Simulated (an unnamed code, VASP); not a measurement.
# Si5Ge in VASP and in the unnamed code

```
Si Ge
1.0
     3.06382    0.00000    0.00000
    -1.53191    2.65335    0.00000
     0.00000    0.00000   11.56160
Si Ge
5 1
Cartesian
  0.0000 1.7689 0.1733
  0.0000 0.0000 2.0154
  0.0000 1.7689 3.8540
  0.0000 0.0000 5.6924
  0.0000 1.7689 7.5343
  0.0000 0.0000 9.6345
```

Change from the starting cell: species swapped into the TmMg5 type (P3m1, No. 156).

Alike in both runs: functional PBE; k mesh 6 × 6 × 1; occupations gaussian, width 0.2 eV; no spin polarisation.

The unnamed code relaxed the structure, and its values are those at the end. VASP's run is a single point on that final structure, the one shown.

```csv
,VASP,unnamed code
version,VASP 6.6.1,unnamed code
potentials or method,"VASP PAW PBE potentials, release 64 (Si, Ge_d)","scalar-relativistic, plane waves, PAW"
plane-wave cutoff (eV),500,420
valence electrons in the cell,34,34
```

|  | VASP | unnamed code | unnamed code less VASP |
| --- | --- | --- | --- |
| gap on the k mesh at the Fermi level (eV) | none | none | - |
| pressure (GPa) | 0.0 | 0.1 | +0.05 |
| rms of the force components (eV/Å) | 0.006 | 0.004 | -0.0015 |

A gap of «none» marks a metal or a gap that the smearing closes. With one functional, cell and mesh, what is left measures potentials, basis and numerics.

The k mesh is coarse, so the values compare programs but aren't converged.

Time and hardware:

- unnamed code: 52 s of wall time on 1 thread of an Intel Xeon at 2.5 GHz (Skylake/Cascade Lake), started by `dft run input.yaml --threads 1 --pin off --max-ram 2560MiB --backend cpu --events-out ev --progress --plain --runs-dir out`.

Each time is that of a single run on a shared host, so it is rough. The unnamed code's time covers its whole relaxation, of 11 steps. The unnamed code was a development build. These times show the scale of the cost.
